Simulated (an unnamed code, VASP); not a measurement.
## Two plane-wave programs on In3BAs4

```
CELL_PARAMETERS angstrom
5.77863 0.00000 0.00000
0.00000 5.77863 0.00000
0.00000 0.00000 5.77863
ATOMIC_POSITIONS crystal
B 0.00000 0.00000 0.00000
As 0.21651 0.21651 0.21651
As 0.78349 0.78349 0.21651
As 0.78349 0.21651 0.78349
As 0.21651 0.78349 0.78349
In 0.50000 0.50000 0.00000
In 0.50000 0.00000 0.50000
In 0.00000 0.50000 0.50000
```

Alike in both runs: task single point; functional PBE; k mesh 4 × 4 × 4; occupations fermi-dirac, width 0.02 eV; no spin polarisation.

```csv
,VASP,unnamed code
version,VASP 6.6.1,unnamed code
potentials or method,"VASP PAW PBE potentials, release 64 (B, As, In_d)","plane waves, PAW"
plane-wave cutoff (eV),520,420
valence electrons in the cell,62,102
```

|  | VASP | unnamed code | unnamed code less VASP |
| --- | --- | --- | --- |
| pressure (GPa) | 2.2 | 2.0 | -0.11 |
| rms of the force components (eV/Å) | 0.059 | 0.066 | +0.0066 |

With one functional, cell and mesh, what is left measures potentials, basis and numerics. VASP's potentials hold 62 valence electrons a cell and the unnamed code's 102, so a difference there can come from the potentials and not from the codes.

Time and hardware:

- unnamed code: 15 s of wall time on 4 threads of an Arm Neoverse V1, started by `dft run input.yaml --threads 4 --pin off --max-ram 6451MiB --backend cpu --events-out ev --progress --plain --runs-dir out`.

Each run was timed once on a host shared with other jobs, which can slow it. A run may also have computed things that aren't shown. The unnamed code was a development build.
